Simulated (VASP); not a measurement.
# SiC (F-43m) in VASP: further runs

The runs below take SiC through single point, relaxation of cell and atoms, with PBE.

Program: VASP 6.6.1. These are calculated values, not measurements. Logs are shortened: lines on timing, memory, paths and dates and some standing lists are left out, and cuts for length are marked.

**1. The cell of the first run**

It takes space group F-43m (No. 216, cubic). The conventional cell has a = 3.936 Å, b = 3.936 Å, c = 3.936 Å, α = 90.00°, β = 90.00°, γ = 90.00°. Si (site symmetry -43m) has 4 C at 1.70 Å within 2.3 Å. Within 2.3 Å of C (site symmetry -43m) lie 4 Si at 1.70 Å.

**2. Single point, PBE**

INCAR

```
SYSTEM = SiC
PREC     = Accurate       ! precision mode
ENCUT    = 600            ! plane-wave cutoff, eV
EDIFF    = 1E-6           ! SCF threshold, eV
ISMEAR   = 0              ! smearing method
SIGMA    = 0.02           ! smearing width, eV
LREAL    = .False.        ! projectors in reciprocal space
LASPH    = .True.         ! aspherical terms in the spheres
NELM     = 120            ! most SCF steps
ALGO     = Normal         ! electronic algorithm
ISIF     = 2              ! what is computed and relaxed
LWAVE    = .False.        ! write WAVECAR
LCHARG   = .False.        ! write CHGCAR
GGA      = PE             ! functional
NBANDS   = 11             ! bands
GGA_COMPAT= .False.
```

KPOINTS

```
Automatic mesh
0
Gamma
  16 16 16
  0 0 0
```

POSCAR

```
SiC
1.0
    0.0000000000      1.9682069893      1.9682069893
    1.9682069893      0.0000000000      1.9682069893
    1.9682069893      1.9682069893      0.0000000000
Si C
1 1
Direct
    0.0000000000      0.0000000000      0.0000000000
    0.2500000000      0.2500000000      0.2500000000
```

Potentials or basis: VASP PAW PBE potentials, release 64 (Si, C).

On the command line:

```
cat potpaw_PBE.64/Si/POTCAR potpaw_PBE.64/C/POTCAR > POTCAR
mpirun -np 1 vasp_std > vasp.out
```

OUTCAR:

```text
SYSTEM = SiC
   PREC = Accurate
   ENCUT = 600
   EDIFF = 1E-6
   ISMEAR = 0
   LREAL = .False.
   LASPH = .True.
   NELM = 120
   ISIF = 2
   GGA = PE

 ion  position               nearest neighbor table
   1  0.000  0.000  0.000-   2 1.70   2 1.70   2 1.70   2 1.70
   2  0.250  0.250  0.250-   1 1.70   1 1.70   1 1.70   1 1.70

  LATTYP: Found a face centered cubic cell.
 ALAT       =     3.9364139786

  Lattice vectors:

 A1 = (   0.0000000000,   1.9682069893,   1.9682069893)
 A2 = (   1.9682069893,   0.0000000000,   1.9682069893)
 A3 = (   1.9682069893,   1.9682069893,   0.0000000000)

Analysis of symmetry for initial positions (statically):
=====================================================================
 Subroutine PRICEL returns:
 Original cell was already a primitive cell.

 Routine SETGRP: Setting up the symmetry group for a
 face centered cubic supercell.

 Subroutine GETGRP returns: Found 24 space group operations
 (whereof 24 operations were pure point group operations)
 out of a pool of 48 trial point group operations.

The static configuration has the point symmetry T_d .

Analysis of symmetry for dynamics (positions and initial velocities):
=====================================================================
 Subroutine PRICEL returns:
 Original cell was already a primitive cell.

 Routine SETGRP: Setting up the symmetry group for a
 face centered cubic supercell.

 Subroutine GETGRP returns: Found 24 space group operations
 (whereof 24 operations were pure point group operations)
 out of a pool of 48 trial point group operations.

The dynamic configuration has the point symmetry T_d .

 Subroutine INISYM returns: Found 24 space group operations
 (whereof 24 operations are pure point group operations),
 and found     1 'primitive' translations

----------------------------------------------------------------------------------------

                                     Primitive cell

  volume of cell :      15.2490

  direct lattice vectors                    reciprocal lattice vectors
     0.000000000  1.968206989  1.968206989    -0.254038322  0.254038322  0.254038322
     1.968206989  0.000000000  1.968206989     0.254038322 -0.254038322  0.254038322
     1.968206989  1.968206989  0.000000000     0.254038322  0.254038322 -0.254038322

  length of vectors
     2.783465018  2.783465018  2.783465018     0.440007280  0.440007280  0.440007280

  position of ions in fractional coordinates (direct lattice)
     0.000000000  0.000000000  0.000000000
     0.250000000  0.250000000  0.250000000

  ion indices of the primitive-cell ions
   primitive index   ion index
                 1           1
                 2           2

----------------------------------------------------------------------------------------

 KPOINTS: Automatic mesh

Automatic generation of k-mesh.
 Grid dimensions read from file:
 generate k-points for:   16   16   16

 Generating k-lattice:

  Cartesian coordinates                     Fractional coordinates (reciprocal lattice)
    -0.015877395  0.015877395  0.015877395     0.062500000  0.000000000  0.000000000
     0.015877395 -0.015877395  0.015877395     0.000000000  0.062500000  0.000000000
     0.015877395  0.015877395 -0.015877395     0.000000000  0.000000000  0.062500000

  Length of vectors
     0.027500455  0.027500455  0.027500455

  Shift w.r.t. Gamma in fractional coordinates (k-lattice)
     0.000000000  0.000000000  0.000000000

 Subroutine IBZKPT returns following result:
 ===========================================

 Found    145 irreducible k-points:

 Following reciprocal coordinates:
            Coordinates               Weight
  0.000000  0.000000  0.000000      1.000000
  0.062500  0.000000  0.000000      8.000000
  0.125000  0.000000  0.000000      8.000000
  0.187500  0.000000  0.000000      8.000000
  0.250000  0.000000  0.000000      8.000000
  0.312500  0.000000  0.000000      8.000000
[... 16 lines left out ...]
 -0.125000  0.062500  0.000000     24.000000
 -0.062500  0.062500  0.000000     12.000000
 [... further k-points ...]
   k-points           NKPTS =    145   k-points in BZ     NKDIM =    145   number of bands    NBANDS=     11
   number of dos      NEDOS =    301   number of ions     NIONS =      2
   total plane-waves  NPLWV =  13824
   dimension x,y,z NGX =    24 NGY =   24 NGZ =   24
   dimension x,y,z NGXF=    48 NGYF=   48 NGZF=   48
   ions per type =               1   1
   NGX,Y,Z   is equivalent  to a cutoff of  14.33, 14.33, 14.33 a.u.
   NGXF,Y,Z  is equivalent  to a cutoff of  28.67, 28.67, 28.67 a.u.
 SYSTEM =  SiC
   PREC   = accura    normal or accurate (medium, high low for compatibility)
   ISTART =      0    job   : 0-new  1-cont  2-samecut
   ICHARG =      2    charge: 1-file 2-atom 10-const
   ISPIN  =      1    spin polarized calculation?
   LNONCOLLINEAR =      F non collinear calculations
   LSORBIT =      F    spin-orbit coupling
   LASPH  =      T    aspherical Exc in radial PAW
   ENCUT  =  600.0 eV  44.10 Ry    6.64 a.u.   5.56  5.56  5.56*2*pi/ulx,y,z
   NELM   =    120;   NELMIN=  2; NELMDL= -5     # of ELM steps
   EDIFF  = 0.1E-05   stopping-criterion for ELM
   LREAL  =      F    real-space projection
   EDIFFG = 0.1E-04   stopping-criterion for IOM
   NSW    =      0    number of steps for IOM
   IBRION =     -1    ionic relax: 0-MD 1-quasi-New 2-CG
   NFREE  =      0    steps in history (QN), initial steepest desc. (CG)
   ISIF   =      2    stress and relaxation
   ISYM   =      2    0-nonsym 1-usesym 2-fastsym
   POTIM  = 0.5000    time-step for ionic-motion
   TEBEG  =    0.0;   TEEND  =   0.0 temperature during run
   PSTRESS=    0.0 pullay stress
   NELECT =       8.0000    total number of electrons
   NUPDOWN=      -1.0000    fix difference up-down
   EMIN   =  10.00;   EMAX   =-10.00  energy-range for DOS
   EFERMI =   0.00;   METHOD = LEGACY
   ISMEAR =     0;   SIGMA  =   0.02  broadening in eV -4-tet -1-fermi 0-gaus
   EFERMI_NEDOS =   21; number of points for ismear=-14 and -15
   IALGO  =     38    algorithm
   IMIX   =      4    mixing-type and parameters
     AMIX     =   0.40;   BMIX     =  1.00
     AMIX_MAG =   1.60;   BMIX_MAG =  1.00
  volume/ion in A,a.u.               =       7.62        51.45
  Fermi-wavevector in a.u.,A,eV,Ry     =   1.320355  2.495109 23.719545  1.743337
  Thomas-Fermi vector in A             =   2.450187
   LORBIT       =      0    0 simple, 1 ext, 2 COOP (PROOUT), +10 PAW based schemes
   GGA     = PE    functional components
   LHFCALC =     F    Hartree Fock is set to
   AEXX    =    0.0000 exact exchange contribution
   IVDW    =     0    specifies the selected vdW correction
   LEPSILON=     F    determine dielectric tensor
   LRPA    =     F    only Hartree local field effects (RPA)
 non-spin polarized calculation
 Gauss-broadening in eV      SIGMA  =   0.02
  energy-cutoff  :      600.00
  volume of cell :       15.25
 maximum number of plane-waves:       531
 NGX is ok and might be reduce to    24

 number of electron       8.0000000 magnetization

 Free energy of the ion-electron system (eV)
  ---------------------------------------------------
  ext. energy  EPLUGINS =         0.00000000
  ---------------------------------------------------
  free energy    TOTEN  =       -13.32717029 eV

  energy without entropy =      -13.32717029  energy(sigma->0) =      -13.32717029

 E-fermi :  12.0277     XC(G=0): -12.7419

 val. band max:       11.9136662524   @ k =  -0.0625   0.0625   0.0000
 cond. band min:      12.9252039576   @ k =   0.5000   0.5000   0.0000
 fundamental gap:      1.0115377052
 Fermi energy:        12.0276583729

 k-point     1 :       0.0000    0.0000    0.0000
  band No.  band energies     occupation
      1      -6.0810      2.00000
      2      11.9100      2.00000
      3      11.9100      2.00000
      4      11.9100      2.00000
      5      21.7132      0.00000
      6      21.7132      0.00000
      7      21.7132      0.00000
      8      21.8505      0.00000
      9      28.3969      0.00000
     10      28.3969      0.00000
     11      31.9061      0.00000

 k-point     2 :       0.0625    0.0000    0.0000
  band No.  band energies     occupation
      1      -5.9846      2.00000
      2      11.4661      2.00000
      3      11.8551      2.00000
      4      11.8551      2.00000
      5      21.5106      0.00000
      6      21.8389      0.00000
      7      21.8389      0.00000
      8      22.2715      0.00000
      9      27.7651      0.00000
     10      27.7651      0.00000
     11      31.3885      0.00000

 k-point     3 :       0.1250    0.0000    0.0000
  band No.  band energies     occupation
      1      -5.6962      2.00000
      2      10.3087      2.00000
      3      11.7072      2.00000
      4      11.7072      2.00000
      5      21.2689      0.00000
      6      22.1181      0.00000
      7      22.1181      0.00000
      8      23.0042      0.00000
      9      26.8253      0.00000
     10      26.8253      0.00000
     11      30.6844      0.00000

 k-point     4 :       0.1875    0.0000    0.0000
  band No.  band energies     occupation
      1      -5.2196      2.00000
      2       8.7523      2.00000
      3      11.5058      2.00000
      4      11.5058      2.00000
      5      21.0061      0.00000
      6      22.2376      0.00000
      7      22.2376      0.00000
      8      23.7156      0.00000
      9      26.4497      0.00000
     10      26.4497      0.00000
     11      30.2595      0.00000
[... 239 lines left out ...]
 k-point    22 :      -0.1875    0.0625    0.0000
  band No.  band energies     occupation
      1      -4.9359      2.00000
      2       8.2068      2.00000
      3      10.7831      2.00000
      4      11.6842      2.00000
      5      20.9985      0.00000
      6      22.0450      0.00000
      7      22.3612      0.00000
      8      23.7149      0.00000
      9      25.4356      0.00000
     10      27.8171      0.00000
     11      30.9021      0.00000

 k-point    23 :      -0.1250    0.0625    0.0000
  band No.  band energies     occupation
      1      -5.4730      2.00000
      2       9.7835      2.00000
      3      11.0723      2.00000
      4      11.8486      2.00000
      5      21.2196      0.00000
      6      22.0676      0.00000
      7      22.4113      0.00000
      8      23.2579      0.00000
      9      25.5897      0.00000
     10      27.4437      0.00000
     11      31.3189      0.00000

 k-point    24 :      -0.0625    0.0625    0.0000
  band No.  band energies     occupation
      1      -5.8241      2.00000
      2      10.9664      2.00000
      3      11.4450      2.00000
      4      11.9137      2.00000
      5      21.3735      0.00000
      6      21.8772      0.00000
      7      22.1282      0.00000
      8      22.7303      0.00000
      9      26.5317      0.00000
     10      27.7141      0.00000
     11      31.8505      0.00000

 [... further k-points ...]
[... 5 lines left out ...]
  --------------------------------------------------------------------------------------
  -------------------------------------------------------------------------------------
  Total       11.8452476     11.8452476     11.8452476      0.0000000     -0.0000000      0.0000000
  in kB     1244.5502050   1244.5502050   1244.5502050      0.0000000     -0.0000000      0.0000000
  external PRESSURE =    1244.5502050 kB  Pullay stress =       0.0000000 kB

 VOLUME and BASIS-vectors are now :
 -----------------------------------------------------------------------------
  energy-cutoff  :      600.00
  volume of cell :       15.25
      direct lattice vectors                 reciprocal lattice vectors
     0.000000000  1.968206989  1.968206989    -0.254038322  0.254038322  0.254038322
     1.968206989  0.000000000  1.968206989     0.254038322 -0.254038322  0.254038322
     1.968206989  1.968206989  0.000000000     0.254038322  0.254038322 -0.254038322

 POSITION                                       TOTAL-FORCE (eV/Angst)
 -----------------------------------------------------------------------------------
      0.00000      0.00000      0.00000         0.000000      0.000000     -0.000000
      0.98410      0.98410      0.98410        -0.000000     -0.000000      0.000000
 -----------------------------------------------------------------------------------
    total drift:                               -0.000000     -0.000000     -0.000000

  FREE ENERGIE OF THE ION-ELECTRON SYSTEM (eV)
  ---------------------------------------------------
  free  energy   TOTEN  =       -13.3271702903 eV

  energy  without entropy=      -13.3271702903  energy(sigma->0) =      -13.32717029
```

Wall time 18 s (1 thread of Intel Xeon 8481C, shared host); peak memory 0.15 GiB.

Results:

- Free energy: -13.3272 eV
- Pressure: 124.5 GPa
- Band gap on the k mesh: 1.01 eV (least direct gap 4.76 eV)

Caveat: the cell stands under pressure. A k mesh can miss the band edges.

**3. Relaxation of cell and atoms, PBE, target pressure 187.5 GPa, at which the enthalpy is minimised**

INCAR

```
SYSTEM = SiC
PREC = Accurate
ENCUT = 600
EDIFF = 1E-7
ISMEAR = 0
SIGMA = 0.02
LREAL = .FALSE.
LASPH = .TRUE.
NELM = 120
ALGO = Normal
ISIF = 3
LWAVE = .FALSE.
LCHARG = .FALSE.
GGA = PE
IBRION = 2
NSW = 70
EDIFFG = -0.004
PSTRESS = 1875.0
GGA_COMPAT = .FALSE.
NELMIN = 4
```

KPOINTS

```
Automatic mesh
0
G
  16 16 16
  0 0 0
```

POSCAR is that of step 2.

Potentials or basis: VASP PAW PBE potentials, release 64 (Si, C).

On the command line:

```
cat potpaw_PBE.64/Si/POTCAR potpaw_PBE.64/C/POTCAR > POTCAR
mpirun -np 1 vasp_std > vasp.out
```

Run time: 70 s. Hardware: 1 thread of Intel Xeon 8481C, shared host; peak memory 0.15 GiB.

The run converged. Its results:

```
Free energy                                                : -12.0730 eV
Relaxed volume                                             : 6.97 Å³/atom
Relaxed cell                                               : a = 2.702 Å, b = 2.702 Å, c = 2.702 Å, α = 60.00°, β = 60.00°, γ = 60.00°
Space group after relaxing (to 0.1 Å)                      : F-43m (No. 216)
Energy change on relaxing (the run minimises the enthalpy) : +627.1 meV/atom
Ionic steps                                                : 5
Pressure after relaxing                                    : 187.5 GPa
Band gap on the k mesh                                     : 0.88 eV (least direct gap 4.79 eV)
```

The path:
| step | energy change (eV) | largest force (eV/Å) | pressure (GPa) | volume (Å³) |
| --- | --- | --- | --- | --- |
| 1 | 0.0000 | 0.0000 | 124.45 | 15.25 |
| 2 | 11.9899 | 0.0000 | 708.79 | 9.54 |
| 3 | 1.0121 | 0.0000 | 175.61 | 14.16 |
| 4 | 1.2044 | 0.0000 | 185.07 | 13.99 |
| 5 | 1.2541 | 0.0000 | 187.50 | 13.95 |

Final structure:
```
CELL_PARAMETERS angstrom
0.00000 1.91044 1.91044
1.91044 0.00000 1.91044
1.91044 1.91044 0.00000
ATOMIC_POSITIONS crystal
Si 0.00000 0.00000 0.00000
C 0.25000 0.25000 0.25000
```

Levels at points of the mesh, in eV from the valence-band top:
```csv
k point,band 1,band 2,band 3,band 4,band 5,band 6,band 7,band 8
"(0.00, 0.00, 0.00)",-18.83,-0.01,-0.01,-0.01,10.68,10.68,10.68,11.08
"(0.50, 0.00, 0.00)",-13.54,-11.01,-1.08,-1.08,9.02,9.02,9.39,12.35
"(0.50, 0.50, 0.00)",-11.65,-9.33,-3.91,-3.91,0.88,6.01,19.07,19.07
```

Caveat: the cell is relaxed towards a set pressure, so the run minimises the enthalpy, not the energy. A k mesh can miss the band edges.

[end of part 1 of 2]
